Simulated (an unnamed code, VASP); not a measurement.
**HfO2 in VASP and in the unnamed code**

```xyz
3
Lattice="3.2429 0.0000 0.0000 -1.6215 2.8084 0.0000 0.0000 0.0000 32.0000" Properties=species:S:1:pos:R:3 pbc="T T T"
Hf    0.0000    0.0000   16.0000
O     0.0000    1.8723   16.9735
O     1.6215    0.9361   15.0265
```

Alike in both runs: functional PBE; dispersion D3(BJ); k mesh 9 × 9 × 1; occupations gaussian, width 0.02 eV; no spin polarisation.

The unnamed code relaxed the structure, and its values are those at the end. VASP's run is a single point on that final structure, the one shown.

```csv
,VASP,unnamed code
version,VASP 6.6.1,unnamed code
potentials or method,"VASP PAW PBE potentials, release 64 (Hf_pv, O), cutoff 520 eV","scalar-relativistic, plane waves, PAW"
valence electrons in the cell,22,38
```

```csv
,VASP,unnamed code,unnamed code less VASP
gap on the k mesh at the Fermi level (eV),4.88,4.87,-0.005
least direct gap on the mesh (eV),5.08,5.08,-0.002
rms of the force components (eV/Å),0.098,0.000,-0.0979
```

VASP's potentials hold 22 valence electrons a cell and the unnamed code's 38, so a difference there can come from the potentials and not from the codes. The unnamed code's warnings: xc potential rough in thin density.

Neither program's run includes spin-orbit coupling.

How long it took:

|  | VASP | unnamed code |
| --- | --- | --- |
| wall time | not given | 6.1 s |
| run on | 1 core | 1 thread |
| processor | Intel Xeon 8259CL | AMD EPYC 9R45 (Zen 5) |
| launch command | `mpirun -np 1 vasp_std > vasp.out` | `dft run input.yaml --threads 1 --pin off --max-ram 3072MiB --backend cpu --events-out ev --progress --plain --runs-dir out` |

Each time is that of a single run on a shared host, so it is rough. The unnamed code's time covers its whole relaxation, of 2 steps. The unnamed code was a development build. These times show the scale of the cost.
